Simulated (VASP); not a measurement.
# AlN (P6_3mc) in VASP: a series of runs, part 2 of 2

VASP 6.6.1. Earlier steps stand in the parts before.

## (3) Single point, HSE06

The input, POSCAR:

```
AlN
1.0
    3.1827460000      0.0000000000      0.0000000000
   -1.5913730000      2.7563390000      0.0000000000
    0.0000000000      0.0000000000      4.9110430000
Al N
2 2
Direct
    0.6666670000      0.3333330000      0.4935930000
    0.3333330000      0.6666670000      0.9935930000
    0.3333330000      0.6666670000      0.3824070000
    0.6666670000      0.3333330000      0.8824070000
```

The input, INCAR.step1:

```
SYSTEM = AlN
PREC     = Accurate       ! precision mode
ENCUT    = 520            ! plane-wave cutoff, eV
EDIFF    = 1E-5           ! SCF threshold, eV
ISMEAR   = -1             ! smearing method
SIGMA    = 0.05           ! smearing width, eV
LREAL    = .FALSE.        ! projectors in reciprocal space
LASPH    = .TRUE.         ! aspherical terms in the spheres
NELM     = 120            ! most SCF steps
ALGO     = Normal         ! electronic algorithm
ISIF     = 2              ! what is computed and relaxed
LWAVE    = .TRUE.         ! write WAVECAR
GGA      = PE             ! functional
NBANDS   = 16             ! bands
GGA_COMPAT= .FALSE.
```

The input, INCAR.step2:

```
SYSTEM = AlN
PREC     = Accurate       ! precision mode
ENCUT    = 520            ! plane-wave cutoff, eV
EDIFF    = 1E-6           ! SCF threshold, eV
ISMEAR   = -1             ! smearing method
SIGMA    = 0.05           ! smearing width, eV
LREAL    = .FALSE.        ! projectors in reciprocal space
LASPH    = .TRUE.         ! aspherical terms in the spheres
NELM     = 120            ! most SCF steps
ALGO     = Normal         ! electronic algorithm
ISIF     = 2              ! what is computed and relaxed
LWAVE    = .FALSE.        ! write WAVECAR
LCHARG   = .TRUE.         ! write CHGCAR
GGA      = PE             ! functional
LHFCALC  = .TRUE.         ! exact exchange
HFSCREEN = 0.2079         ! screening, 1/A
PRECFOCK = Normal       
LELF     = .TRUE.         ! ELF
LVHAR    = .TRUE.       
ISTART   = 1            
NBANDS   = 16             ! bands
GGA_COMPAT= .FALSE.
```

The input, KPOINTS:

```
Automatic mesh
0
G
  4 4 2
  0 0 0
```

Potentials or basis: VASP PAW PBE potentials, release 64 (Al, N).

Launch:

```sh
> cat potpaw_PBE.64/Al/POTCAR potpaw_PBE.64/N/POTCAR > POTCAR
> cp INCAR.step1 INCAR
> mpirun -np 1 vasp_std > vasp.out
> cp INCAR.step2 INCAR
> mpirun -np 1 vasp_std > vasp.out
```

OUTCAR:

```text
SYSTEM = AlN
   PREC = Accurate
   ENCUT = 520
   EDIFF = 1E-6
   ISMEAR = -1
   LREAL = .FALSE.
   LASPH = .TRUE.
   NELM = 120
   ISIF = 2
   GGA = PE
   LHFCALC = .TRUE.
   HFSCREEN = 0.2079
   PRECFOCK = Normal
   ISTART = 1

 ion  position               nearest neighbor table
   1  0.667  0.333  0.494-   4 1.91   3 1.92   3 1.92   3 1.92   2 3.07   2 3.07   2 3.07   2 3.07
                             2 3.07   2 3.07
   2  0.333  0.667  0.994-   3 1.91   4 1.92   4 1.92   4 1.92   1 3.07   1 3.07   1 3.07   1 3.07
                             1 3.07   1 3.07
   3  0.333  0.667  0.382-   2 1.91   1 1.92   1 1.92   1 1.92
   4  0.667  0.333  0.882-   1 1.91   2 1.92   2 1.92   2 1.92

  LATTYP: Found a hexagonal cell.
 ALAT       =     3.1827460000
 C/A-ratio  =     1.5430207123

  Lattice vectors:

 A1 = (   3.1827460000,   0.0000000000,   0.0000000000)
 A2 = (  -1.5913730000,   2.7563390000,   0.0000000000)
 A3 = (   0.0000000000,   0.0000000000,   4.9110430000)

Analysis of symmetry for initial positions (statically):
[... 172 lines left out ...]
 val. band max:        5.1899545226   @ k =   0.0000   0.0000   0.0000
 cond. band min:      10.2565688082   @ k =   0.0000   0.0000   0.0000
 fundamental gap:      5.0666142855
 Fermi energy:         6.2097284464

 k-point     1 :       0.0000    0.0000    0.0000
  band No.  band energies     occupation
      1     -11.5411      2.00000
      2      -9.1881      2.00000
      3      -1.2558      2.00000
      4       3.8368      2.00000
      5       3.8368      2.00000
      6       4.6716      2.00000
[... 129 lines left out ...]
      3      -0.3623      2.00000
      4      -0.3623      2.00000
      5       1.7983      2.00000
      6       1.7983      2.00000
[... 8 lines left out ...]
     15      19.5286      0.00000
     16      19.5286      0.00000

------------------------ aborting loop because EDIFF is reached ----------------------------------------

  FORCE on cell =-STRESS in cart. coord.  units (eV):
  Direction    XX          YY          ZZ          XY          YZ          ZX
  --------------------------------------------------------------------------------------
  -------------------------------------------------------------------------------------
  Total       -3.0860423     -3.0860426     -0.4887360      0.0000000      0.0000000      0.0000000
  in kB     -114.7635862   -114.7635954    -18.1750913      0.0000000      0.0000000      0.0000000
  external PRESSURE =     -82.5674243 kB  Pullay stress =       0.0000000 kB

 VOLUME and BASIS-vectors are now :
 -----------------------------------------------------------------------------
  energy-cutoff  :      520.00
  volume of cell :       43.08
      direct lattice vectors                 reciprocal lattice vectors
     3.182746000  0.000000000  0.000000000     0.314194095  0.181400038  0.000000000
    -1.591373000  2.756339000  0.000000000     0.000000000  0.362800076  0.000000000
     0.000000000  0.000000000  4.911043000     0.000000000  0.000000000  0.203622734

 POSITION                                       TOTAL-FORCE (eV/Angst)
 -----------------------------------------------------------------------------------
      1.59137      0.91878      2.42406        -0.000000     -0.000000      0.019585
     -0.00000      1.83756      4.87958        -0.000000      0.000000      0.019585
     -0.00000      1.83756      1.87802         0.000000      0.000000     -0.019585
      1.59137      0.91878      4.33354        -0.000000     -0.000000     -0.019585
 -----------------------------------------------------------------------------------
    total drift:                                0.000249     -0.000000     -0.000204

  FREE ENERGIE OF THE ION-ELECTRON SYSTEM (eV)
  ---------------------------------------------------
  free  energy   TOTEN  =       -34.8002357957 eV

  energy  without entropy=      -34.8002357956  energy(sigma->0) =      -34.80023580
```

OUTCAR.step1:

```text
SYSTEM = AlN
   PREC = Accurate
   ENCUT = 520
   EDIFF = 1E-5
   ISMEAR = -1
   LREAL = .FALSE.
   LASPH = .TRUE.
[... 366 lines left out ...]
     -0.00000      1.83756      4.87958         0.000000     -0.000000     -0.010687
     -0.00000      1.83756      1.87802        -0.000000     -0.000000      0.010687
      1.59137      0.91878      4.33354         0.000000      0.000000      0.010687
 -----------------------------------------------------------------------------------
    total drift:                               -0.000870      0.000502     -0.000122

  FREE ENERGIE OF THE ION-ELECTRON SYSTEM (eV)
  ---------------------------------------------------
  free  energy   TOTEN  =       -29.7125116178 eV

  energy  without entropy=      -29.7125116178  energy(sigma->0) =      -29.71251162
```

It took 2.3 min on 1 thread of Intel Xeon 8481C, shared host; peak memory 0.25 GiB.

What came out:

- Free energy: -34.8002 eV
- Pressure: -8.3 GPa
- Largest force: 0.020 eV/Å
- Band gap on the k mesh: 5.07 eV

Forces in eV/Å, atoms in the order of the input:
```
Al   0.000  0.000  0.020
Al   0.000  0.000  0.020
N    0.000  0.000 -0.020
N    0.000  0.000 -0.020
```

Stress tensor (GPa, compression positive):
```
-11.48   0.00   0.00
  0.00 -11.48   0.00
  0.00   0.00  -1.82
```

Levels at points of the mesh, in eV from the valence-band top:
| k point | band 4 | band 5 | band 6 | band 7 | band 8 | band 9 | band 10 | band 11 | band 12 | band 13 |
| --- | --- | --- | --- | --- | --- | --- | --- | --- | --- | --- |
| (0.00, 0.00, 0.00) | -1.35 | -1.35 | -0.52 | -0.52 | 0.00 | 5.07 | 7.28 | 11.93 | 11.93 | 12.23 |
| (0.50, 0.00, 0.00) | -4.55 | -3.76 | -2.65 | -2.01 | -0.97 | 6.65 | 7.16 | 9.19 | 11.63 | 12.00 |
| (0.00, 0.00, 0.50) | -3.56 | -0.95 | -0.95 | -0.95 | -0.95 | 7.33 | 7.33 | 11.66 | 11.66 | 12.26 |
| (0.50, 0.00, 0.50) | -6.20 | -1.91 | -1.91 | -1.52 | -1.52 | 6.43 | 6.43 | 10.39 | 10.39 | 13.26 |

Caveat: the k points lie up to 0.64 Å⁻¹ apart; the PAW data sets were made with another functional, which shifts forces and pressure a little.

## (4) Single point, r2SCAN

POSCAR is that of step 3.

The input, INCAR.step1:

```
SYSTEM = AlN
ALGO = Normal
EDIFF = 1E-5
ENCUT = 580
GGA = PE
GGA_COMPAT = .False.
ISMEAR = -1
LASPH = .True.
LCHARG = .False.
LREAL = .False.
LWAVE = .True.
NBANDS = 16
NELM = 120
PREC = Accurate
SIGMA = 0.05
```

The input, INCAR.step2:

```
SYSTEM = AlN
ALGO = Normal
EDIFF = 1E-6
ENCUT = 580
GGA_COMPAT = .False.
ISIF = 2
ISMEAR = -1
ISTART = 1
LASPH = .True.
LCHARG = .False.
LMIXTAU = .True.
LREAL = .False.
LWAVE = .False.
METAGGA = R2SCAN
NBANDS = 16
NELM = 120
PREC = Accurate
SIGMA = 0.05
```

The input, KPOINTS:

```
k-points
0
Gamma
  4 4 2
  0 0 0
```

Launch:

```sh
> cat potpaw_PBE.64/Al/POTCAR potpaw_PBE.64/N/POTCAR > POTCAR
> cp INCAR.step1 INCAR
> mpirun -np 1 vasp_std > vasp.out
> cp INCAR.step2 INCAR
> mpirun -np 1 vasp_std > vasp.out
```

Wall time 31 s (1 thread of Intel Xeon 8481C, shared host); peak memory 0.17 GiB.

It converged, with:

| Quantity | Value |
| --- | --- |
| Free energy | -38.3573 eV |
| Pressure | -7.7 GPa |
| Largest force | 0.026 eV/Å |
| Band gap on the k mesh | 4.38 eV |

Forces on the atoms (eV/Å):
```
Al   0.000  0.000  0.026
Al   0.000  0.000  0.026
N    0.000  0.000 -0.026
N    0.000  0.000 -0.026
```

Stress tensor (GPa, compression positive):
```
-11.09   0.00   0.00
  0.00 -11.09   0.00
  0.00   0.00  -1.07
```

Levels at points of the mesh, in eV from the valence-band top:
```tsv
k point	band 4	band 5	band 6	band 7	band 8	band 9	band 10	band 11	band 12	band 13
(0.00, 0.00, 0.00)	-1.29	-1.29	-0.52	-0.52	0.00	4.38	6.66	11.18	11.18	11.35
(0.50, 0.00, 0.00)	-4.25	-3.51	-2.50	-1.88	-0.92	6.02	6.43	8.48	10.78	11.20
(0.00, 0.00, 0.50)	-3.35	-0.92	-0.92	-0.92	-0.92	6.61	6.61	10.95	10.95	11.49
(0.50, 0.00, 0.50)	-5.79	-1.80	-1.80	-1.43	-1.43	5.76	5.76	9.72	9.72	12.39
```

Caveat: the k points lie up to 0.64 Å⁻¹ apart; the PAW data sets were made with another functional, which shifts forces and pressure a little.

## (5) Overview

| level | k mesh | cutoff (eV) | grid for exact exchange (PRECFOCK) | share of exact exchange | screening parameter | gap on the mesh (eV) | pressure (GPa) | largest force (eV/Å) |
| --- | --- | --- | --- | --- | --- | --- | --- | --- |
| PBEsol | 6 × 6 × 4 | 520 | - | - | - | 3.66 | -6.1 | 0.01 |
| HSE06 | 4 × 4 × 2 | 520 | Normal | 0.25 | 0.2079 1/Å | 5.07 | -8.3 | 0.02 |
| r2SCAN | 4 × 4 × 2 | 580 | - | - | - | 4.38 | -7.7 | 0.03 |

Alike in all rows: task single point; potentials or basis VASP PAW PBE potentials, release 64 (Al, N); no spin polarisation; cell a = 3.183, b = 3.183, c = 4.911 Å, angles 90.0, 90.0, 120.0°, 4 atoms; smearing fermi-dirac 0.05 eV.

Caveats: some runs use coarse meshes; the PAW data sets were made with another functional, which shifts forces and pressure a little; the stress differs along the axes, from -9 to 0 GPa (at least some runs).

Total energies depend on the potentials used, so only differences within one code and one set of settings carry meaning.
